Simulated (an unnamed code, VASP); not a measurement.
ZrN: VASP beside the unnamed code

```
Zr N
1.0
     0.00000    2.29751    2.29751
     2.29751    0.00000    2.29751
     2.29751    2.29751    0.00000
Zr N
1 1
Direct
  0.99873 0.00127 0.00127
  0.50827 0.49173 0.49173
```

Alike in both runs: task single point; functional LDA; k mesh 16 × 16 × 16; occupations gaussian, width 0.15 eV; no spin polarisation.

|  | VASP | unnamed code |
| --- | --- | --- |
| version | VASP 6.6.1 | unnamed code |
| potentials or method | VASP PAW LDA potentials, release 64 (Zr_sv, N), cutoff 600 eV | scalar-relativistic, plane waves, PAW |
| valence electrons in the cell | 17 | 17 |

VASP gave:

- gap on the k mesh at the Fermi level (eV): none
- pressure (GPa): -11.1
- traceless stress, the component that is largest in VASP (GPa): 0.37
- rms of the force components (eV/Å): 0.250

Estimate the unnamed code's values.

gap on the k mesh at the Fermi level (eV): none; pressure (GPa): -11.6; traceless stress, the component that is largest in VASP (GPa): 0.36; rms of the force components (eV/Å): 0.246.

The unnamed code warns that its potentials were made for another functional, while VASP's fit it. LDA's correlation is that of Perdew and Zunger in VASP and of Perdew and Wang (1992) in the unnamed code. Atom by atom the forces differ by 0.003 eV/Å (rms over components). A gap of «none» marks a metal or a gap that the smearing closes.

How long it took:

|  | VASP | unnamed code |
| --- | --- | --- |
| wall time | not given | 15 s |
| run on | 1 core | 1 thread |
| processor | Intel Xeon 6975P-C | AMD EPYC 7R43 (Zen 3) |
| launch command | `mpirun -np 1 vasp_std > vasp.out` | `dft run input.yaml --threads 1 --pin off --max-ram 2048MiB --backend cpu --events-out ev --progress --plain --runs-dir out` |

Each time is that of a single run on a shared host, so it is rough. A run may also have computed things that aren't shown. The unnamed code was a development build. These times show the scale of the cost.
